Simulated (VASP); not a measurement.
# Si2W (I4/mmm) in VASP: notebook, part 2 of 2

VASP 6.6.1. The steps go on from the part before.

**4. Single point, PBE (15.04 Å³/atom)**

This run uses another cell than the first one, of 15.04 Å³/atom.

The input, INCAR:

```
ALGO = Normal
EDIFF = 1E-7
ENCUT = 520
GGA = PE
ISIF = 2
ISMEAR = 0
LASPH = True
LCHARG = False
LREAL = False
LWAVE = False
NBANDS = 18
NELM = 100
PREC = Accurate
SIGMA = 0.1
```

The input, KPOINTS:

```
k-points
0
Gamma
  18 18 18
```

The input, POSCAR:

```
Si2W
1.0
   -1.6697260662      1.6697260662      4.0455630739
    1.6697260662     -1.6697260662      4.0455630739
    1.6697260662      1.6697260662     -4.0455630739
Si W
2 1
Direct
    0.3363712062      0.3363712062      0.0000000000
    0.6636287938      0.6636287938      0.0000000000
    0.0000000000      0.0000000000      0.0000000000
```

Potentials or basis: VASP PAW PBE potentials, release 64 (Si, W_sv).

Launch:

```bash
> cat potpaw_PBE.64/Si/POTCAR potpaw_PBE.64/W_sv/POTCAR > POTCAR
> mpirun -np 1 vasp_std > vasp.out
```

OUTCAR:

```text
EDIFF = 1E-7
   ENCUT = 520
   GGA = PE
   ISIF = 2
   ISMEAR = 0
   LASPH = True
   LREAL = False
   NELM = 100
   PREC = Accurate

 ion  position               nearest neighbor table
   1  0.336  0.336  0.000-   2 2.65   3 2.71   3 2.71   3 2.71   3 2.71   3 2.72   2 2.74   2 2.74
                             2 2.74   2 2.74
   2  0.664  0.664  0.000-   1 2.65   3 2.71   3 2.71   3 2.71   3 2.71   3 2.72   1 2.74   1 2.74
                             1 2.74   1 2.74
   3  0.000  0.000  0.000-   1 2.71   2 2.71   2 2.71   2 2.71   2 2.71   1 2.71   1 2.71   1 2.71
                             1 2.72   2 2.72

  LATTYP: Found a body centered tetragonal cell.
 ALAT       =     3.3394521324
 C/A-ratio  =     2.4228902907

  Lattice vectors:

 A1 = (  -1.6697260662,   1.6697260662,   4.0455630739)
 A2 = (   1.6697260662,  -1.6697260662,   4.0455630739)
 A3 = (   1.6697260662,   1.6697260662,  -4.0455630739)

Analysis of symmetry for initial positions (statically):
=====================================================================
 Subroutine PRICEL returns:
 Original cell was already a primitive cell.

 Routine SETGRP: Setting up the symmetry group for a
 body centered tetragonal supercell.

 Subroutine GETGRP returns: Found 16 space group operations
 (whereof 16 operations were pure point group operations)
 out of a pool of 16 trial point group operations.

The static configuration has the point symmetry D_4h.

Analysis of symmetry for dynamics (positions and initial velocities):
=====================================================================
 Subroutine PRICEL returns:
 Original cell was already a primitive cell.

 Routine SETGRP: Setting up the symmetry group for a
 body centered tetragonal supercell.

 Subroutine GETGRP returns: Found 16 space group operations
 (whereof 16 operations were pure point group operations)
 out of a pool of 16 trial point group operations.

The dynamic configuration has the point symmetry D_4h.

 Subroutine INISYM returns: Found 16 space group operations
 (whereof 16 operations are pure point group operations),
 and found     1 'primitive' translations

----------------------------------------------------------------------------------------

                                     Primitive cell

  volume of cell :      45.1159

  direct lattice vectors                    reciprocal lattice vectors
    -1.669726066  1.669726066  4.045563074     0.000000000  0.299450317  0.123592190
     1.669726066 -1.669726066  4.045563074     0.299450317  0.000000000  0.123592190
     1.669726066  1.669726066 -4.045563074     0.299450317  0.299450317  0.000000000

  length of vectors
     4.684287657  4.684287657  4.684287657     0.323952962  0.323952962  0.423486700

  position of ions in fractional coordinates (direct lattice)
     0.336371206  0.336371206  0.000000000
     0.663628794  0.663628794  0.000000000
     0.000000000  0.000000000  0.000000000

  ion indices of the primitive-cell ions
   primitive index   ion index
                 1           1
                 2           2
                 3           3

----------------------------------------------------------------------------------------

 KPOINTS: k-points

Automatic generation of k-mesh.
 Grid dimensions read from file:
 generate k-points for:   18   18   18

 Generating k-lattice:

  Cartesian coordinates                     Fractional coordinates (reciprocal lattice)
     0.000000000  0.016636129  0.006866233     0.055555556  0.000000000 -0.000000000
     0.016636129  0.000000000  0.006866233     0.000000000  0.055555556 -0.000000000
     0.016636129  0.016636129  0.000000000     0.000000000  0.000000000  0.055555556

  Length of vectors
     0.017997387  0.017997387  0.023527039

  Shift w.r.t. Gamma in fractional coordinates (k-lattice)
     0.000000000  0.000000000  0.000000000

 Subroutine IBZKPT returns following result:
 ===========================================

 Found    480 irreducible k-points:

 Following reciprocal coordinates:
            Coordinates               Weight
  0.000000  0.000000  0.000000      1.000000
  0.055556  0.000000 -0.000000      8.000000
  0.111111  0.000000 -0.000000      8.000000
  0.166667  0.000000 -0.000000      8.000000
  0.222222  0.000000  0.000000      8.000000
  0.277778  0.000000  0.000000      8.000000
[... 16 lines left out ...]
 -0.277778  0.055556  0.000000     16.000000
 -0.222222  0.055556  0.000000     16.000000
 [... further k-points ...]
   k-points           NKPTS =    480   k-points in BZ     NKDIM =    480   number of bands    NBANDS=     18
   number of dos      NEDOS =    301   number of ions     NIONS =      3
   total plane-waves  NPLWV =  46656
   dimension x,y,z NGX =    36 NGY =   36 NGZ =   36
   dimension x,y,z NGXF=    72 NGYF=   72 NGZF=   72
   ions per type =               2   1
   NGX,Y,Z   is equivalent  to a cutoff of  12.78, 12.78, 12.78 a.u.
   NGXF,Y,Z  is equivalent  to a cutoff of  25.55, 25.55, 25.55 a.u.
 SYSTEM =  unknown system
   PREC   = accura    normal or accurate (medium, high low for compatibility)
   ISTART =      0    job   : 0-new  1-cont  2-samecut
   ICHARG =      2    charge: 1-file 2-atom 10-const
   ISPIN  =      1    spin polarized calculation?
   LNONCOLLINEAR =      F non collinear calculations
   LSORBIT =      F    spin-orbit coupling
   LASPH  =      T    aspherical Exc in radial PAW
   ENCUT  =  520.0 eV  38.22 Ry    6.18 a.u.   8.71  8.71  8.71*2*pi/ulx,y,z
   NELM   =    100;   NELMIN=  2; NELMDL= -5     # of ELM steps
   EDIFF  = 0.1E-06   stopping-criterion for ELM
   LREAL  =      F    real-space projection
   EDIFFG = 0.1E-05   stopping-criterion for IOM
   NSW    =      0    number of steps for IOM
   IBRION =     -1    ionic relax: 0-MD 1-quasi-New 2-CG
   NFREE  =      0    steps in history (QN), initial steepest desc. (CG)
   ISIF   =      2    stress and relaxation
   ISYM   =      2    0-nonsym 1-usesym 2-fastsym
   POTIM  = 0.5000    time-step for ionic-motion
   TEBEG  =    0.0;   TEEND  =   0.0 temperature during run
   PSTRESS=    0.0 pullay stress
   NELECT =      22.0000    total number of electrons
   NUPDOWN=      -1.0000    fix difference up-down
   EMIN   =  10.00;   EMAX   =-10.00  energy-range for DOS
   EFERMI =   0.00;   METHOD = LEGACY
   ISMEAR =     0;   SIGMA  =   0.10  broadening in eV -4-tet -1-fermi 0-gaus
   EFERMI_NEDOS =   21; number of points for ismear=-14 and -15
   IALGO  =     38    algorithm
   IMIX   =      4    mixing-type and parameters
     AMIX     =   0.40;   BMIX     =  1.00
     AMIX_MAG =   1.60;   BMIX_MAG =  1.00
  volume/ion in A,a.u.               =      15.04       101.49
  Fermi-wavevector in a.u.,A,eV,Ry     =   1.288564  2.435032 22.591067  1.660397
  Thomas-Fermi vector in A             =   2.420510
   LORBIT       =      0    0 simple, 1 ext, 2 COOP (PROOUT), +10 PAW based schemes
   GGA     = PE    functional components
   LHFCALC =     F    Hartree Fock is set to
   AEXX    =    0.0000 exact exchange contribution
   IVDW    =     0    specifies the selected vdW correction
   LEPSILON=     F    determine dielectric tensor
   LRPA    =     F    only Hartree local field effects (RPA)
 non-spin polarized calculation
 Gauss-broadening in eV      SIGMA  =   0.10
  energy-cutoff  :      520.00
  volume of cell :       45.12
 maximum number of plane-waves:      1231
   NGX = 17   NGY = 17   NGZ = 17

 number of electron      22.0000000 magnetization

 Free energy of the ion-electron system (eV)
  ---------------------------------------------------
  ext. energy  EPLUGINS =         0.00000000
  ---------------------------------------------------
  free energy    TOTEN  =       -24.58492839 eV

  energy without entropy =      -24.58370750  energy(sigma->0) =      -24.58431794

 E-fermi :  10.3994     XC(G=0): -12.0120

 val. band max:       10.3867113117   @ k =   0.2778   0.2222   0.2222
 cond. band min:      10.4320529077   @ k =  -0.3889   0.5000   0.3333
 fundamental gap:      0.0453415959
 Fermi energy:        10.3994107663

 k-point     1 :       0.0000    0.0000    0.0000
  band No.  band energies     occupation
      1     -63.6560      2.00000
      2     -27.8538      2.00000
      3     -27.8538      2.00000
      4     -27.8110      2.00000
      5      -2.7245      2.00000
      6       4.2549      2.00000
[... 481 lines left out ...]
      5      -1.9024      2.00000
      6       4.1786      2.00000
[... 10 lines left out ...]
     17      15.9747      0.00000
     18      18.1942      0.00000

 [... further k-points ...]

------------------------ aborting loop because EDIFF is reached ----------------------------------------

  FORCE on cell =-STRESS in cart. coord.  units (eV):
  Direction    XX          YY          ZZ          XY          YZ          ZX
  --------------------------------------------------------------------------------------
  -------------------------------------------------------------------------------------
  Total       -4.6823212     -4.6823212     -4.7154449      0.0000000      0.0000000     -0.0000000
  in kB     -166.2808977   -166.2808977   -167.4572037      0.0000000      0.0000000     -0.0000000
  external PRESSURE =    -166.6729997 kB  Pullay stress =       0.0000000 kB

 VOLUME and BASIS-vectors are now :
 -----------------------------------------------------------------------------
  energy-cutoff  :      520.00
  volume of cell :       45.12
      direct lattice vectors                 reciprocal lattice vectors
    -1.669726066  1.669726066  4.045563074     0.000000000  0.299450317  0.123592190
     1.669726066 -1.669726066  4.045563074     0.299450317  0.000000000  0.123592190
     1.669726066  1.669726066 -4.045563074     0.299450317  0.299450317  0.000000000

 POSITION                                       TOTAL-FORCE (eV/Angst)
 -----------------------------------------------------------------------------------
      0.00000      0.00000      2.72162        -0.000000     -0.000000     -0.005593
      0.00000      0.00000      5.36950        -0.000000     -0.000000      0.005593
      0.00000      0.00000      0.00000         0.000000      0.000000     -0.000000
 -----------------------------------------------------------------------------------
    total drift:                               -0.000000      0.000000      0.000000

  FREE ENERGIE OF THE ION-ELECTRON SYSTEM (eV)
  ---------------------------------------------------
  free  energy   TOTEN  =       -24.5849283877 eV

  energy  without entropy=      -24.5837075003  energy(sigma->0) =      -24.58431794
```

stdout:

```text
POSCAR found type information on POSCAR SiW
 POSCAR found :  2 types and       3 ions
 scaLAPACK will be used
 LDA part: xc-table for (Slater+PW92), standard interpolation
 POSCAR, INCAR and KPOINTS ok, starting setup
 FFT: planning ... GRIDC
 FFT: planning ... GRID_SOFT
 FFT: planning ... GRID
 WAVECAR not read
 entering main loop
```

Wall time 3.4 min (1 thread of Intel Xeon 6975P-C (Granite Rapids), shared host); peak memory 0.48 GiB.

Results:

```
Free energy            : -24.5849 eV
Pressure               : -16.7 GPa
Largest force          : 0.006 eV/Å
Band gap on the k mesh : zero (bands 11 and 12 overlap by 1.03 eV)
```

Forces on the atoms (eV/Å):
```
Si   0.000  0.000 -0.006
Si   0.000  0.000  0.006
W    0.000  0.000  0.000
```

Stress tensor (GPa, compression positive):
```
-16.63   0.00   0.00
  0.00 -16.63   0.00
  0.00   0.00 -16.75
```

Levels at points of the mesh, in eV from the Fermi level:
```csv
k point,band 7,band 8,band 9,band 10,band 11,band 12,band 13,band 14,band 15,band 16
"(0.00, 0.00, 0.00)",-3.77,-2.81,-2.49,-2.49,0.50,2.20,2.70,2.70,3.40,4.10
"(0.50, 0.00, 0.00)",-5.27,-4.47,-2.52,-2.33,-0.30,2.26,2.67,3.61,3.63,4.97
"(0.50, 0.50, 0.00)",-5.44,-5.43,-4.52,-2.78,-1.73,2.50,2.54,2.62,3.64,4.17
"(0.50, 0.50, 0.50)",-3.24,-2.21,-0.79,-0.79,-0.41,-0.41,0.64,3.72,4.22,6.21
```

Caveat: the cell stands under tension; spin-orbit coupling is left out, which moves the levels of the heavy elements.

**5. Summary**

```tsv
cell	gap on the mesh (eV)	pressure (GPa)
a = 4.589 Å, angles 138.3, 138.3, 60.4°, 3 atoms, atomic positions A	none	-5.9
a = 4.631 Å, angles 138.3, 138.3, 60.4°, 3 atoms, atomic positions B	none	-11.1
a = 4.684 Å, angles 138.2, 138.2, 60.5°, 3 atoms, atomic positions C	none	-16.7
```

Alike in all rows: task single point; level PBE; potentials or basis VASP PAW PBE potentials, release 64 (Si, W_sv); no spin polarisation; k mesh 18 × 18 × 18; cutoff (eV) 520; smearing gaussian 0.1 eV.

Caveats: the cell stands under tension; spin-orbit coupling is left out, which moves the levels of the heavy elements.

Absolute energies hang on the potentials; compare differences alone.

The gap in the log of VASP goes by the Fermi energy; the results here count the filled bands.